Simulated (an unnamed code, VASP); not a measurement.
# BP: VASP beside the unnamed code

INCAR

```
PREC = Accurate ; ENCUT = 600
EDIFF = 1E-7 ; ISMEAR = 0
SIGMA = 0.1 ; LREAL = False
LASPH = True ; NELM = 80
ALGO = Normal ; ISIF = 3
LWAVE = False ; LCHARG = False
GGA = PE ; IBRION = 2
NSW = 80 ; EDIFFG = -0.025
```

The input KPOINTS:

```
regular mesh
0
Gamma
  6 6 6
```

File POSCAR:

```
BP
1.0
   -0.0135174107     -2.2859703125     -2.2073402124
   -2.2581858260     -0.0162922218     -2.2045654014
    2.2484417218      2.2679017754     -4.3830944768
B P
2 2
Direct
    0.2392225224      0.2568749798      0.2565310651
    0.7556338974      0.7623615786      0.7444435881
    0.8695222480      0.8623534378      0.3661960869
    0.3856213322      0.3684100038      0.8828292598
```

Input for the unnamed code:

```yaml
crystal:
  lattice:
    - [-0.0135174107, -2.2859703125, -2.2073402124]
    - [-2.258185826, -0.0162922218, -2.2045654014]
    - [2.2484417218, 2.2679017754, -4.3830944768]
  atoms:
    - { symbol: B, position: [0.2392225224, 0.2568749798, 0.2565310651] }
    - { symbol: B, position: [0.7556338974, 0.7623615786, 0.7444435881] }
    - { symbol: P, position: [0.869522248, 0.8623534378, 0.3661960869] }
    - { symbol: P, position: [0.3856213322, 0.3684100038, 0.8828292598] }
basis:
  ecutwfc: 420
kpoints:
  mp_grid: { grid: [6, 6, 6] }
hamiltonian:
  xc: pbe
scf:
  occupations: { method: gaussian, width: 0.1 }
  lower_state_search: "off"
output:
  forces: true
  stress: true
  eigenvalues: true
relax:
  adjacent_minimum: "off"
  f_tol: 0.025
  max_steps: 60
  cell: { stress_tol: 0.25 }
```

Change from the starting cell: cell x2, atoms moved at random (sigma 0.05 Å) and cell strained at random (1.5 %), then relaxed without symmetry.

Alike in both runs: task relaxation of cell and atoms; functional PBE; k mesh 6 × 6 × 6; occupations gaussian, width 0.1 eV; no spin polarisation.

|  | VASP | unnamed code |
| --- | --- | --- |
| version | VASP 6.6.1 | unnamed code |
| potentials or method | VASP PAW PBE potentials, release 64 (B, P), cutoff 600 eV | scalar-relativistic, plane waves, PAW |
| valence electrons in the cell | 16 | 16 |

|  | VASP | unnamed code | unnamed code less VASP |
| --- | --- | --- | --- |
| gap on the k mesh at the Fermi level, each at its own relaxed structure (eV) | 1.33 | 1.34 | +0.006 |
| relaxed volume (Å³/atom) | 11.75 | 11.76 | +0.012 |
| relaxed cell length with the largest relative difference (Å) | 3.216 | 3.217 | +0.0008 |

Time and hardware:

|  | VASP | unnamed code |
| --- | --- | --- |
| wall time | not given | 68 s |
| run on | 1 core | 1 thread |
| processor | Intel Xeon Platinum 8488C (Sapphire Rapids) | Arm Neoverse N1 |
| launch command | `mpirun -np 1 vasp_std > vasp.out` | `dft run input.yaml --threads 1 --pin off --max-ram 2560MiB --backend cpu --events-out ev --progress --plain --runs-dir out` |

Each time is that of a single run on a shared host, so it is rough. The unnamed code's time covers its whole relaxation, of 5 steps. The unnamed code was a development build. These times show the scale of the cost.
